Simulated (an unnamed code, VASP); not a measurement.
**One calculation of K, two programs**

```xyz
1
Lattice="-2.5242 2.5242 2.5242 2.5242 -2.5242 2.5242 2.5242 2.5242 -2.5242" Properties=species:S:1:pos:R:3 pbc="T T T"
K     0.0000    0.0000    0.0000
```

Alike in both runs: task single point; functional LDA; k mesh 9 × 9 × 9; occupations methfessel-paxton of order 1, width 0.03 eV; no spin polarisation.

|  | VASP | unnamed code |
| --- | --- | --- |
| version | VASP 6.6.1 | unnamed code |
| potentials or method | VASP PAW LDA potentials, release 64 (K_sv), cutoff 520 eV | plane waves (420 eV) with PAW, scalar-relativistic |
| valence electrons in the cell | 9 | 9 |

```csv
,VASP,unnamed code,unnamed code less VASP
pressure (GPa),0.0,0.0,+0.02
```

LDA's correlation is that of Perdew and Zunger in VASP and of Perdew and Wang (1992) in the unnamed code.

Run times:

|  | VASP | unnamed code |
| --- | --- | --- |
| wall time | not given | 0.44 s |
| run on | 1 core | 2 threads |
| processor | Intel Xeon 8259CL | Arm Neoverse V2 |
| launch command | `mpirun -np 1 vasp_std > vasp.out` | `dft run input.yaml --threads 2 --pin off --max-ram 5120MiB --backend cpu --events-out ev --progress --plain --runs-dir out` |

Each time is that of a single run on a shared host, so it is rough. A run may also have computed things that aren't shown. The unnamed code was a development build.
